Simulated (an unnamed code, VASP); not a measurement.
**Co: VASP beside the unnamed code**

File POSCAR:

```
Co
1.0
   -2.1687425347      2.1687425347      1.1830890865
    2.1687425347     -2.1687425347      1.1830890865
    2.1687425347      2.1687425347     -1.1830890865
Co
2
Direct
    0.0000000000      0.0000000000      0.0000000000
    0.7500000000      0.2500000000      0.5000000000
```

File INCAR.step1:

```
  PREC = Accurate
  ENCUT = 600
  ISMEAR = 0
  SIGMA = 0.1
  LREAL = False
  LASPH = True
  NELM = 150
  ISPIN = 2
  MAGMOM = 2.15 2.15
  LMAXMIX = 4
  GGA = PE
  ALGO = Normal
  EDIFF = 1E-4
  LWAVE = True
  LCHARG = False
```

File INCAR.step2:

```
  PREC = Accurate
  ENCUT = 600
  EDIFF = 1E-6
  ISMEAR = 0
  SIGMA = 0.1
  LREAL = False
  LASPH = True
  NELM = 150
  ALGO = Normal
  ISIF = 3
  LWAVE = False
  LCHARG = False
  ISPIN = 2
  MAGMOM = 2.15 2.15
  LORBIT = 11
  LMAXMIX = 4
  METAGGA = R2SCAN
  LMIXTAU = True
  IBRION = 2
  NSW = 90
  EDIFFG = -0.04
  ISTART = 1
```

The input KPOINTS:

```
Automatic mesh
0
Gamma
  8 8 8
```

Input for the unnamed code:

```yaml
crystal:
  lattice:
    - [-2.1687425347, 2.1687425347, 1.1830890865]
    - [2.1687425347, -2.1687425347, 1.1830890865]
    - [2.1687425347, 2.1687425347, -1.1830890865]
  atoms:
    - { symbol: Co, position: [0.0, 0.0, 0.0], spin: 2.15 }
    - { symbol: Co, position: [0.75, 0.25, 0.5], spin: 2.15 }
basis:
  ecutwfc: 500
kpoints:
  mp_grid: { grid: [8, 8, 8] }
hamiltonian:
  xc: r2scan
scf:
  occupations: { method: gaussian, width: 0.1 }
  lower_state_search: "off"
output:
  forces: true
  stress: true
  eigenvalues: true
  populations: true
magnetization:
  spin_polarized: true
relax:
  adjacent_minimum: "off"
  f_tol: 0.04
  max_steps: 70
  cell: { stress_tol: 0.4 }
```

Alike in both runs: task relaxation of cell and atoms; functional r2SCAN; k mesh 8 × 8 × 8; occupations gaussian, width 0.1 eV; collinear spin.

```csv
,VASP,unnamed code
version,VASP 6.6.1,unnamed code
potentials or method,"VASP PAW PBE potentials, release 64 (Co)","scalar-relativistic, plane waves, PAW"
plane-wave cutoff (eV),600,500
valence electrons in the cell,18,34
```

```tsv
	VASP	unnamed code	unnamed code less VASP
gap on the k mesh at the Fermi level, each at its own relaxed structure (eV)	none	none	-
net moment per atom (μB)	1.97	1.98	+0.015
size of the moment on the site where the two differ most (μB)	2.01	2.05	+0.047
relaxed volume (Å³/atom)	11.87	11.89	+0.019
relaxed length of the cell vector where the two differ most in proportion (Å)	3.383	3.385	+0.0018
```

VASP's potentials were made for PBE, not for r2SCAN. Site moments also hang on the region over which each program counts them. A gap of «none» marks a metal or a gap that the smearing closes. VASP's potentials hold 18 valence electrons a cell and the unnamed code's 34, so a difference there can come from the potentials and not from the codes.

The k mesh is coarse, so the values compare programs but aren't converged.
